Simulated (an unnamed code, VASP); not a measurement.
**ZnCd2TeO2: VASP beside the unnamed code**

```
CELL_PARAMETERS angstrom
4.48571 0.00000 0.00000
0.00000 4.48571 0.00000
0.00000 0.00000 6.02421
ATOMIC_POSITIONS crystal
Zn 0.00000 0.00000 0.00000
Cd 0.50000 0.00000 0.00000
Cd 0.00000 0.50000 0.00000
Te 0.00000 0.00000 0.50000
O 0.50000 0.50000 0.74577
O 0.50000 0.50000 0.25423
```

Change from the starting cell: species swapped into the LaAl2BRu2 type (P4/mmm, No. 123).

Alike in both runs: task relaxation of cell and atoms; functional PBE; k mesh 4 × 4 × 4; occupations gaussian, width 0.1 eV; no spin polarisation.

|  | VASP | unnamed code |
| --- | --- | --- |
| version | VASP 6.6.1 | unnamed code |
| potentials or method | VASP PAW PBE potentials, release 64 (Zn, Cd, Te, O), cutoff 600 eV | scalar-relativistic, plane waves, PAW |
| valence electrons in the cell | 54 | 80 |

```tsv
	VASP	unnamed code	unnamed code less VASP
gap on the k mesh at the Fermi level, each at its own relaxed structure (eV)	none	none	-
relaxed volume (Å³/atom)	23.87	24.02	+0.153
relaxed cell length with the largest relative difference (Å)	5.269	5.281	+0.0120
```

A gap of «none» marks a metal or a gap that the smearing closes. VASP's potentials hold 54 valence electrons a cell and the unnamed code's 80, so a difference there can come from the potentials and not from the codes.

Neither program's run includes spin-orbit coupling. Noted on VASP's run: the volume moved by over 15 %.

Run times:

|  | VASP | unnamed code |
| --- | --- | --- |
| wall time | not given | 155 s |
| run on | 1 core | 1 thread |
| processor | Intel Xeon 6975P-C (Granite Rapids) | Intel Xeon Platinum 8259CL (Skylake/Cascade Lake) |
| launch command | `mpirun -np 1 vasp_std > vasp.out` | `dft run input.yaml --threads 1 --pin off --max-ram 2560MiB --backend cpu --events-out ev --progress --plain --runs-dir out` |

Each time is that of a single run on a host shared with other jobs, which can slow it. The unnamed code's time covers its whole relaxation, of 15 steps. The unnamed code was a development build.
